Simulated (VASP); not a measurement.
Input of a VASP 6.6.1 run:

File INCAR:

```
SYSTEM = AlCo
ALGO     = Normal         ! electronic algorithm
EDIFF    = 1E-6           ! SCF threshold, eV
ENCUT    = 600            ! plane-wave cutoff, eV
GGA      = PE             ! functional
GGA_COMPAT= .False.      
ISIF     = 2              ! what is computed and relaxed
ISMEAR   = 0              ! smearing method
LASPH    = .True.         ! aspherical terms in the spheres
LCHARG   = .True.         ! write CHGCAR
LELF     = .True.         ! ELF
LREAL    = .False.        ! projectors in reciprocal space
LVHAR    = .True.       
LWAVE    = .False.        ! write WAVECAR
NBANDS   = 13             ! bands
NELM     = 120            ! most SCF steps
PREC     = Accurate       ! precision mode
SIGMA    = 0.1            ! smearing width, eV
```

KPOINTS

```
k-points
0
Gamma
  14 14 14
  0 0 0
```

The input POSCAR:

```
AlCo
1.0
    2.8517131177      0.0000000000      0.0000000000
    0.0000000000      2.8517131177      0.0000000000
    0.0000000000      0.0000000000      2.8517131177
Co Al
1 1
Direct
    0.0000000000      0.0000000000      0.0000000000
    0.5000000000      0.5000000000      0.5000000000
```

Potentials or basis: VASP PAW PBE potentials, release 64 (Co, Al).

Launch:

```bash
$ cat potpaw_PBE.64/Co/POTCAR potpaw_PBE.64/Al/POTCAR > POTCAR
$ mpirun -np 1 vasp_std > vasp.out
```

Estimate the pressure.

0.0 GPa.

What does it give for the band gap on the k mesh?

Zero (bands 6 and 7 overlap by 2.63 eV).

Caveat: the run has no spin polarisation. Spin polarisation is off, so any magnetic state and its effect on volume and gap are missing.

Time and hardware: the PBE single point behind this (2 atoms in its input) took 18 s on one MPI rank of Intel Xeon 8481C. The host was shared, so the time is rough.
